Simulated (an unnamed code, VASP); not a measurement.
Cd in VASP and in the unnamed code

```
Cd
1.0
     2.96807    0.00000    0.00000
    -1.48404    2.57043    0.00000
     0.00000    0.00000    6.15224
Cd
2
Cartesian
  0.0000 1.7136 1.5381
  1.4840 0.8568 4.6142
```

Alike in both runs: task single point; functional BLYP; k mesh 19 × 19 × 8; occupations fermi-dirac, width 0.1 eV; no spin polarisation.

|  | VASP | unnamed code |
| --- | --- | --- |
| version | VASP 6.6.1 | unnamed code |
| potentials or method | VASP PAW PBE potentials, release 64 (Cd_sv_GW) | plane waves (420 eV) with PAW, scalar-relativistic |
| plane-wave cutoff (eV) | 630 | 420 |
| valence electrons in the cell | 40 | 40 |

VASP gave:

```
pressure (GPa)                                                : 4.4
traceless stress, the component that is largest in VASP (GPa) : -1.29
```

Problem. Estimate the unnamed code's values.

Solution. Pressure (GPa): 4.5; traceless stress, the component that is largest in VASP (GPa): -1.20.

VASP's potentials were made for PBE, not for BLYP.
